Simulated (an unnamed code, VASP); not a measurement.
# One calculation of CdS, two programs

File INCAR:

```
SYSTEM = CdS
  ALGO = Normal
  EDIFF = 1E-7
  EDIFFG = -0.005
  ENCUT = 600
  GGA = CA
  IBRION = 2
  ISIF = 3
  ISMEAR = -1
  LASPH = .True.
  LCHARG = .False.
  LREAL = .False.
  LWAVE = .False.
  NELM = 100
  NSW = 60
  PREC = Accurate
  SIGMA = 0.05
```

File KPOINTS:

```
k-points
0
Gamma
  14 14 14
  0 0 0
```

Contents of POSCAR:

```
CdS
1.0
    0.0000000000      2.5228479314      2.5228479314
    2.5228479314      0.0000000000      2.5228479314
    2.5228479314      2.5228479314      0.0000000000
Cd S
1 1
Direct
    0.0000000000      0.0000000000      0.0000000000
    0.5000000000      0.5000000000      0.5000000000
```

Input for the unnamed code:

```yaml
crystal:
  lattice:
    - [0.0, 2.5228479314, 2.5228479314]
    - [2.5228479314, 0.0, 2.5228479314]
    - [2.5228479314, 2.5228479314, 0.0]
  atoms:
    - { symbol: Cd, position: [0.0, 0.0, 0.0] }
    - { symbol: S, position: [0.5, 0.5, 0.5] }
kpoints:
  mp_grid: { grid: [14, 14, 14] }
scf:
  occupations: { method: fermi_dirac, width: 0.05 }
hamiltonian:
  xc: lda
  pseudopotentials: { kind: paw }
output:
  forces: true
  stress: true
relax:
  f_tol: 0.005
  max_steps: 40
  cell: {}
```

Alike in both runs: task relaxation of cell and atoms; functional LDA; k mesh 14 × 14 × 14; occupations fermi-dirac, width 0.05 eV; no spin polarisation.

|  | VASP | unnamed code |
| --- | --- | --- |
| version | VASP 6.6.1 | unnamed code |
| potentials or method | VASP PAW LDA potentials, release 64 (Cd, S) | PAW with the unnamed code's default frozen-core files, scalar-relativistic |
| plane-wave cutoff (eV) | 600 | 420 |
| valence electrons in the cell | 18 | 26 |

The unnamed code gave:

```
relaxed volume (Å³/atom)                                        : 19.03
relaxed length of the cell vector where the two differ most in proportion (Å) : 3.776
```

**Question.** Estimate VASP's values.

**Answer.** Relaxed volume (Å³/atom): 19.17; relaxed length of the cell vector where the two differ most in proportion (Å): 3.785.

LDA's correlation is that of Perdew and Zunger in VASP and of Perdew and Wang (1992) in the unnamed code. VASP's potentials hold 18 valence electrons a cell and the unnamed code's 26, so a difference there can come from the potentials and not from the codes.

Noted on VASP's run: the volume moved by over 15 %.

How long it took:

- unnamed code: 13 s of wall time on 1 thread of an Arm Neoverse V2, started by `dft run input.yaml --threads 1 --pin off --max-ram 2048MiB --backend cpu --events-out ev --progress --plain --runs-dir out`.

Each time is that of a single run on a host shared with other jobs, which can slow it. The unnamed code's time covers its whole relaxation, of 7 steps. The unnamed code was a development build. These times show the scale of the cost.
